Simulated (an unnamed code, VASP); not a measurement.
P: VASP beside the unnamed code

```
CELL_PARAMETERS angstrom
1.67478 -5.24200 0.00000
1.67478 5.24200 0.00000
0.00000 0.00000 4.37930
ATOMIC_POSITIONS crystal
P 0.89902 0.10098 0.08322
P 0.60098 0.39902 0.58322
P 0.10098 0.89902 0.91678
P 0.39902 0.60098 0.41678
```

Alike in both runs: functional r2SCAN; k mesh 12 × 12 × 10; no spin polarisation.

The unnamed code relaxed the structure, and its values are those at the end. VASP's run is a single point on that final structure, the one shown.

|  | VASP | unnamed code |
| --- | --- | --- |
| version | VASP 6.6.1 | unnamed code |
| potentials or method | VASP PAW PBE potentials, release 64 (P) | scalar-relativistic, plane waves, PAW |
| plane-wave cutoff (eV) | 520 | 500 |
| occupations | gaussian, width 0.01 eV | fixed |
| valence electrons in the cell | 20 | 20 |

|  | VASP | unnamed code | unnamed code less VASP |
| --- | --- | --- | --- |
| gap on the k mesh at the Fermi level (eV) | 0.02 | 0.04 | +0.025 |
| least direct gap on the mesh (eV) | 0.02 | 0.04 | +0.025 |
| pressure (GPa) | 0.1 | 0.8 | +0.66 |
| rms of the force components (eV/Å) | 0.057 | 0.000 | -0.0565 |

VASP's potentials were made for PBE, not for r2SCAN. The unnamed code's warnings: stress scf threshold loose.

Cost of the runs:

- unnamed code: 22 s of wall time on 16 threads of an Arm Neoverse N1, started by `dft run input.yaml --threads 16 --pin off --max-ram 20480MiB --backend cpu --events-out ev --progress --plain --runs-dir out`.

Each time is that of a single run on a shared host, so it is rough. The unnamed code's time covers its whole relaxation, of 4 steps. The unnamed code was a development build. These times show the scale of the cost.
